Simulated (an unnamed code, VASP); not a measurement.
## Sn in VASP and in the unnamed code

```
Sn
1.0
     4.62310    0.00000    0.00000
     0.00000    4.62310    0.00000
     0.00000    0.00000   20.90350
Sn
4
Cartesian
  0.0000 1.1558 8.0000
  2.3115 1.1558 9.6345
  2.3115 3.4673 11.2690
  0.0000 3.4673 12.9035
```

Alike in both runs: task single point; functional PBEsol; k mesh 7 × 7 × 1; occupations fermi-dirac, width 0.02 eV; no spin polarisation.

|  | VASP | unnamed code |
| --- | --- | --- |
| version | VASP 6.6.1 | unnamed code |
| potentials or method | VASP PAW PBE potentials, release 64 (Sn_d) | PAW with the unnamed code's default frozen-core files, scalar-relativistic |
| plane-wave cutoff (eV) | 400 | 420 |
| valence electrons in the cell | 56 | 56 |

|  | VASP | unnamed code | unnamed code less VASP |
| --- | --- | --- | --- |
| gap on the k mesh at the Fermi level (eV) | none | none | - |
| rms of the force components (eV/Å) | 0.090 | 0.090 | 0.0000 |

VASP's potentials were made for PBE, not for PBEsol. Atom by atom the forces differ by 0.002 eV/Å (rms over components). A gap of «none» marks a metal or a gap that the smearing closes. The functional is the same, so the differences come from potentials, cutoffs and numerics.

Time and hardware:

|  | VASP | unnamed code |
| --- | --- | --- |
| wall time | not given | 44 s |
| run on | 1 core | 1 thread |
| processor | virtual AMD Turin | Arm Neoverse V2 |
| launch command | `mpirun -np 1 vasp_std > vasp.out` | `dft run input.yaml --threads 1 --pin off --max-ram 3584MiB --backend cpu --events-out ev --progress --plain --runs-dir out` |

Each run was timed once on a host shared with other jobs, which can slow it. A time includes anything else that the run computed. The unnamed code was a development build. These times show the scale of the cost.
